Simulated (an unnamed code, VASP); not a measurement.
Mg3ZnS4 in VASP and in the unnamed code

File INCAR:

```
SYSTEM = Mg3ZnS4
PREC = Accurate
ENCUT = 520
EDIFF = 1E-6
ISMEAR = 0
SIGMA = 0.01
LREAL = .False.
LASPH = .True.
NELM = 80
ALGO = Normal
ISIF = 2
LWAVE = .False.
LCHARG = .False.
GGA = PE
NBANDS = 31
```

File KPOINTS:

```
regular mesh
0
Gamma
  6 6 6
  0 0 0
```

The input POSCAR:

```
Mg3ZnS4
1.0
   -2.8463860809      2.8463860809      5.6837909673
    2.8463860809     -2.8463860809      5.6837909673
    2.8463860809      2.8463860809     -5.6837909673
Mg S Zn
3 4 1
Direct
    0.7500000000      0.2500000000      0.5000000000
    0.5000000000      0.5000000000      0.0000000000
    0.2500000000      0.7500000000      0.5000000000
    0.1207126218      0.6349519402      0.0000000000
    0.8792873782      0.8792873782      0.5142393183
    0.6349519402      0.1207126218      0.0000000000
    0.3650480598      0.3650480598      0.4857606817
    0.0000000000      0.0000000000      0.0000000000
```

Input for the unnamed code:

```yaml
crystal:
  lattice:
    - [-2.8463860809, 2.8463860809, 5.6837909673]
    - [2.8463860809, -2.8463860809, 5.6837909673]
    - [2.8463860809, 2.8463860809, -5.6837909673]
  atoms:
    - { symbol: Mg, position: [0.75, 0.25, 0.5] }
    - { symbol: S, position: [0.1207126218, 0.6349519402, 0.0] }
    - { symbol: Mg, position: [0.5, 0.5, 0.0] }
    - { symbol: S, position: [0.8792873782, 0.8792873782, 0.5142393183] }
    - { symbol: Mg, position: [0.25, 0.75, 0.5] }
    - { symbol: S, position: [0.6349519402, 0.1207126218, 0.0] }
    - { symbol: Zn, position: [0.0, 0.0, 0.0] }
    - { symbol: S, position: [0.3650480598, 0.3650480598, 0.4857606817] }
kpoints:
  mp_grid: { grid: [6, 6, 6] }
hamiltonian:
  xc: pbe
scf:
  occupations: { method: fixed }
  n_extra_bands: 6
output:
  forces: true
  stress: true
  eigenvalues: true
```

Alike in both runs: task single point; functional PBE; k mesh 6 × 6 × 6; no spin polarisation.

|  | VASP | unnamed code |
| --- | --- | --- |
| version | VASP 6.6.1 | unnamed code |
| potentials or method | VASP PAW PBE potentials, release 64 (Mg, S, Zn) | plane waves, PAW |
| plane-wave cutoff (eV) | 520 | 420 |
| occupations | gaussian, width 0.01 eV | fixed |
| valence electrons in the cell | 42 | 66 |

|  | VASP | unnamed code | unnamed code less VASP |
| --- | --- | --- | --- |
| gap on the k mesh at the Fermi level (eV) | 2.85 | 2.85 | +0.006 |
| pressure (GPa) | -1.7 | -1.6 | +0.09 |
| rms of the force components (eV/Å) | 0.005 | 0.004 | -0.0014 |

VASP's potentials hold 42 valence electrons a cell and the unnamed code's 66, so a difference there can come from the potentials and not from the codes.

Cost of the runs:

|  | VASP | unnamed code |
| --- | --- | --- |
| wall time | not given | 8.6 s |
| run on | 1 core | 2 threads |
| processor | AMD EPYC 7R13 (Zen 3) | Arm Neoverse V2 |
| launch command | `mpirun -np 1 vasp_std > vasp.out` | `dft run input.yaml --threads 2 --pin off --max-ram 3686MiB --backend cpu --events-out ev --progress --plain --runs-dir out` |

Each time is that of a single run on a shared host, so it is rough. A run may also have computed things that aren't shown. The unnamed code was a development build. These times show the scale of the cost.
